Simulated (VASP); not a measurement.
# Ni (Fm-3m) in VASP: a series of runs

Runs on Ni. Level: LDA. Tasks: single point.

All numbers are computed with VASP 6.6.1; they aren't measurements. Logs are shortened: lines on timing, memory, paths and dates and some standing lists are left out, and cuts for length are marked.

### 1 The cell of the first run

Symmetry: Fm-3m, No. 225, cubic system. Conventional cell: a = 3.425 Å, b = 3.425 Å, c = 3.425 Å, α = 90.00°, β = 90.00°, γ = 90.00°. Within 3.2 Å of Ni (site symmetry m-3m) lie 12 Ni at 2.42 Å.

### 2 Single point, LDA

File INCAR:

```
SYSTEM = Ni
ALGO     = Normal         ! electronic algorithm
EDIFF    = 1E-7           ! SCF threshold, eV
ENCUT    = 520            ! plane-wave cutoff, eV
ISIF     = 2              ! what is computed and relaxed
ISMEAR   = 0              ! smearing method
LASPH    = .TRUE.         ! aspherical terms in the spheres
LCHARG   = .FALSE.        ! write CHGCAR
LREAL    = .FALSE.        ! projectors in reciprocal space
LWAVE    = .FALSE.        ! write WAVECAR
NBANDS   = 11             ! bands
NELM     = 100            ! most SCF steps
PREC     = Accurate       ! precision mode
SIGMA    = 0.05           ! smearing width, eV
```

File KPOINTS:

```
k-points
0
G
  22 22 22
  0 0 0
```

File POSCAR:

```
Ni
1.0
    0.0000000000      1.7123229066      1.7123229066
    1.7123229066      0.0000000000      1.7123229066
    1.7123229066      1.7123229066      0.0000000000
Ni
1
Direct
    0.0000000000      0.0000000000      0.0000000000
```

Potentials or basis: VASP PAW LDA potentials, release 64 (Ni).

Run with:

```bash
> cat potpaw_LDA.64/Ni/POTCAR > POTCAR
> mpirun -np 1 vasp_std > vasp.out
```

OUTCAR:

```text
SYSTEM = Ni
   EDIFF = 1E-7
   ENCUT = 520
   ISIF = 2
   ISMEAR = 0
   LASPH = .TRUE.
   LREAL = .FALSE.
   NELM = 100
   PREC = Accurate

 ion  position               nearest neighbor table
   1  0.000  0.000  0.000-

  LATTYP: Found a face centered cubic cell.
 ALAT       =     3.4246458132

  Lattice vectors:

 A1 = (   0.0000000000,   1.7123229066,   1.7123229066)
 A2 = (   1.7123229066,   0.0000000000,   1.7123229066)
 A3 = (   1.7123229066,   1.7123229066,   0.0000000000)

Analysis of symmetry for initial positions (statically):
=====================================================================
 Subroutine PRICEL returns:
 Original cell was already a primitive cell.

 Routine SETGRP: Setting up the symmetry group for a
 face centered cubic supercell.

 Subroutine GETGRP returns: Found 48 space group operations
 (whereof 48 operations were pure point group operations)
 out of a pool of 48 trial point group operations.

The static configuration has the point symmetry O_h .

Analysis of symmetry for dynamics (positions and initial velocities):
=====================================================================
 Subroutine PRICEL returns:
 Original cell was already a primitive cell.

 Routine SETGRP: Setting up the symmetry group for a
 face centered cubic supercell.

 Subroutine GETGRP returns: Found 48 space group operations
 (whereof 48 operations were pure point group operations)
 out of a pool of 48 trial point group operations.

The dynamic configuration has the point symmetry O_h .

 Subroutine INISYM returns: Found 48 space group operations
 (whereof 48 operations are pure point group operations),
 and found     1 'primitive' translations

----------------------------------------------------------------------------------------

                                     Primitive cell

  volume of cell :      10.0412

  direct lattice vectors                    reciprocal lattice vectors
     0.000000000  1.712322907  1.712322907    -0.292000999  0.292000999  0.292000999
     1.712322907  0.000000000  1.712322907     0.292000999 -0.292000999  0.292000999
     1.712322907  1.712322907  0.000000000     0.292000999  0.292000999 -0.292000999

  length of vectors
     2.421590278  2.421590278  2.421590278     0.505760567  0.505760567  0.505760567

  position of ions in fractional coordinates (direct lattice)
     0.000000000  0.000000000  0.000000000

  ion indices of the primitive-cell ions
   primitive index   ion index
                 1           1

----------------------------------------------------------------------------------------

 KPOINTS: k-points

Automatic generation of k-mesh.
 Grid dimensions read from file:
 generate k-points for:   22   22   22

 Generating k-lattice:

  Cartesian coordinates                     Fractional coordinates (reciprocal lattice)
    -0.013272773  0.013272773  0.013272773     0.045454545  0.000000000  0.000000000
     0.013272773 -0.013272773  0.013272773     0.000000000  0.045454545  0.000000000
     0.013272773  0.013272773 -0.013272773     0.000000000  0.000000000  0.045454545

  Length of vectors
     0.022989117  0.022989117  0.022989117

  Shift w.r.t. Gamma in fractional coordinates (k-lattice)
     0.000000000  0.000000000  0.000000000

 Subroutine IBZKPT returns following result:
 ===========================================

 Found    328 irreducible k-points:

 Following reciprocal coordinates:
            Coordinates               Weight
  0.000000  0.000000  0.000000      1.000000
  0.045455  0.000000  0.000000      8.000000
  0.090909  0.000000  0.000000      8.000000
  0.136364  0.000000  0.000000      8.000000
  0.181818  0.000000  0.000000      8.000000
  0.227273  0.000000  0.000000      8.000000
[... 16 lines left out ...]
  0.500000  0.045455  0.000000     24.000000
 -0.454545  0.045455  0.000000     24.000000
 [... further k-points ...]
   k-points           NKPTS =    328   k-points in BZ     NKDIM =    328   number of bands    NBANDS=     11
   number of dos      NEDOS =    301   number of ions     NIONS =      1
   total plane-waves  NPLWV =   5832
   dimension x,y,z NGX =    18 NGY =   18 NGZ =   18
   dimension x,y,z NGXF=    36 NGYF=   36 NGZF=   36
   ions per type =               1
   NGX,Y,Z   is equivalent  to a cutoff of  12.36, 12.36, 12.36 a.u.
   NGXF,Y,Z  is equivalent  to a cutoff of  24.71, 24.71, 24.71 a.u.
 SYSTEM =  Ni
   PREC   = accura    normal or accurate (medium, high low for compatibility)
   ISTART =      0    job   : 0-new  1-cont  2-samecut
   ICHARG =      2    charge: 1-file 2-atom 10-const
   ISPIN  =      1    spin polarized calculation?
   LNONCOLLINEAR =      F non collinear calculations
   LSORBIT =      F    spin-orbit coupling
   LASPH  =      T    aspherical Exc in radial PAW
   ENCUT  =  520.0 eV  38.22 Ry    6.18 a.u.   4.50  4.50  4.50*2*pi/ulx,y,z
   NELM   =    100;   NELMIN=  2; NELMDL= -5     # of ELM steps
   EDIFF  = 0.1E-06   stopping-criterion for ELM
   LREAL  =      F    real-space projection
   EDIFFG = 0.1E-05   stopping-criterion for IOM
   NSW    =      0    number of steps for IOM
   IBRION =     -1    ionic relax: 0-MD 1-quasi-New 2-CG
   NFREE  =      0    steps in history (QN), initial steepest desc. (CG)
   ISIF   =      2    stress and relaxation
   ISYM   =      2    0-nonsym 1-usesym 2-fastsym
   POTIM  = 0.5000    time-step for ionic-motion
   TEBEG  =    0.0;   TEEND  =   0.0 temperature during run
   PSTRESS=    0.0 pullay stress
   NELECT =      10.0000    total number of electrons
   NUPDOWN=      -1.0000    fix difference up-down
   EMIN   =  10.00;   EMAX   =-10.00  energy-range for DOS
   EFERMI =   0.00;   METHOD = LEGACY
   ISMEAR =     0;   SIGMA  =   0.05  broadening in eV -4-tet -1-fermi 0-gaus
   EFERMI_NEDOS =   21; number of points for ismear=-14 and -15
   IALGO  =     38    algorithm
   IMIX   =      4    mixing-type and parameters
     AMIX     =   0.40;   BMIX     =  1.00
     AMIX_MAG =   1.60;   BMIX_MAG =  1.00
  volume/ion in A,a.u.               =      10.04        67.76
  Fermi-wavevector in a.u.,A,eV,Ry     =   1.634855  3.089427 36.364971  2.672750
  Thomas-Fermi vector in A             =   2.726425
   LORBIT       =      0    0 simple, 1 ext, 2 COOP (PROOUT), +10 PAW based schemes
   GGA     = CA    functional components
   LHFCALC =     F    Hartree Fock is set to
   AEXX    =    0.0000 exact exchange contribution
   IVDW    =     0    specifies the selected vdW correction
   LEPSILON=     F    determine dielectric tensor
   LRPA    =     F    only Hartree local field effects (RPA)
 non-spin polarized calculation
 Gauss-broadening in eV      SIGMA  =   0.05
  energy-cutoff  :      520.00
  volume of cell :       10.04
 maximum number of plane-waves:       290
 NGX is ok and might be reduce to    18
   NGX =  9   NGY =  9   NGZ =  9

 number of electron      10.0000000 magnetization

 number of electron       9.9999991 magnetization

 Free energy of the ion-electron system (eV)
  ---------------------------------------------------
  ext. energy  EPLUGINS =         0.00000000
  ---------------------------------------------------
  free energy    TOTEN  =        -6.54231021 eV

  energy without entropy =       -6.53686167  energy(sigma->0) =       -6.53958594

 E-fermi :  10.0577     XC(G=0): -14.0943

 val. band max:       10.0553766215   @ k =  -0.4545   0.2273   0.0455
 cond. band min:      10.0594175091   @ k =   0.4545   0.0909   0.0000
 fundamental gap:      0.0040408876
 Fermi energy:        10.0576815699

 k-point     1 :       0.0000    0.0000    0.0000
  band No.  band energies     occupation
      1       0.6871      2.00000
      2       7.9643      2.00000
      3       7.9643      2.00000
      4       7.9643      2.00000
      5       9.2411      2.00000
      6       9.2411      2.00000
      7      34.6618      0.00000
      8      39.0908      0.00000
      9      39.0908      0.00000
     10      39.0908      0.00000
     11      42.4131      0.00000

 k-point     2 :       0.0455    0.0000    0.0000
  band No.  band energies     occupation
      1       0.7732      2.00000
      2       7.9387      2.00000
      3       7.9855      2.00000
      4       7.9855      2.00000
      5       9.2315      2.00000
      6       9.2315      2.00000
      7      34.4736      0.00000
      8      37.8725      0.00000
      9      38.9121      0.00000
     10      38.9121      0.00000
     11      42.6819      0.00000

 k-point     3 :       0.0909    0.0000    0.0000
  band No.  band energies     occupation
      1       1.0289      2.00000
      2       7.8666      2.00000
      3       8.0436      2.00000
      4       8.0436      2.00000
      5       9.2082      2.00000
      6       9.2082      2.00000
      7      33.5143      0.00000
      8      36.4071      0.00000
      9      38.5058      0.00000
     10      38.5058      0.00000
     11      43.3161      0.00000

 k-point     4 :       0.1364    0.0000    0.0000
  band No.  band energies     occupation
      1       1.4457      2.00000
      2       7.7624      2.00000
      3       8.1213      2.00000
      4       8.1213      2.00000
      5       9.1882      2.00000
      6       9.1882      2.00000
      7      31.5125      0.00000
      8      35.8083      0.00000
      9      38.0463      0.00000
     10      38.0463      0.00000
     11      43.3436      0.00000
[... 239 lines left out ...]
 k-point    22 :       0.4545    0.0455    0.0000
  band No.  band energies     occupation
      1       5.1419      2.00000
      2       7.9049      2.00000
      3       7.9909      2.00000
      4       8.9694      2.00000
      5      10.0424      1.33498
      6      10.3564      0.00000
      7      17.6207      0.00000
      8      32.9552      0.00000
      9      35.1904      0.00000
     10      36.0470      0.00000
     11      39.9525      0.00000

 k-point    23 :       0.5000    0.0455    0.0000
  band No.  band energies     occupation
      1       5.2089      2.00000
      2       7.8832      2.00000
      3       7.9632      2.00000
      4       9.2758      2.00000
      5      10.0659      0.81513
      6      10.6453      0.00000
      7      16.7976      0.00000
      8      32.8057      0.00000
      9      35.5097      0.00000
     10      35.5792      0.00000
     11      40.0593      0.00000

 k-point    24 :      -0.4545    0.0455    0.0000
  band No.  band energies     occupation
      1       5.1967      2.00000
      2       7.8929      2.00000
      3       7.9639      2.00000
      4       9.2289      2.00000
      5      10.0188      1.72875
      6      10.6019      0.00000
      7      16.9741      0.00000
      8      32.7625      0.00000
      9      35.3105      0.00000
     10      35.9992      0.00000
     11      39.7009      0.00000

 [... further k-points ...]

------------------------ aborting loop because EDIFF is reached ----------------------------------------

  FORCE on cell =-STRESS in cart. coord.  units (eV):
  Direction    XX          YY          ZZ          XY          YZ          ZX
  --------------------------------------------------------------------------------------
  -------------------------------------------------------------------------------------
  Total       -0.0980762     -0.0980762     -0.0980762      0.0000000      0.0000000      0.0000000
  in kB      -15.6490191    -15.6490191    -15.6490191      0.0000000      0.0000000      0.0000000
  external PRESSURE =     -15.6490191 kB  Pullay stress =       0.0000000 kB

 VOLUME and BASIS-vectors are now :
 -----------------------------------------------------------------------------
  energy-cutoff  :      520.00
  volume of cell :       10.04
      direct lattice vectors                 reciprocal lattice vectors
     0.000000000  1.712322907  1.712322907    -0.292000999  0.292000999  0.292000999
     1.712322907  0.000000000  1.712322907     0.292000999 -0.292000999  0.292000999
     1.712322907  1.712322907  0.000000000     0.292000999  0.292000999 -0.292000999

 POSITION                                       TOTAL-FORCE (eV/Angst)
 -----------------------------------------------------------------------------------
      0.00000      0.00000      0.00000         0.000000      0.000000      0.000000
 -----------------------------------------------------------------------------------
    total drift:                                0.000000      0.000000      0.000000

  FREE ENERGIE OF THE ION-ELECTRON SYSTEM (eV)
  ---------------------------------------------------
  free  energy   TOTEN  =        -6.5423102082 eV

  energy  without entropy=       -6.5368616707  energy(sigma->0) =       -6.53958594
```

Wall time 20 s (1 thread of Intel Xeon Platinum 8488C (Sapphire Rapids), shared host); peak memory 0.14 GiB.

Results:

```
Free energy            : -6.5423 eV
Pressure               : -1.6 GPa
Band gap on the k mesh : zero (bands 5 and 6 overlap by 1.07 eV)
```

Caveat: the run has no spin polarisation.

[end of part 1 of 2]
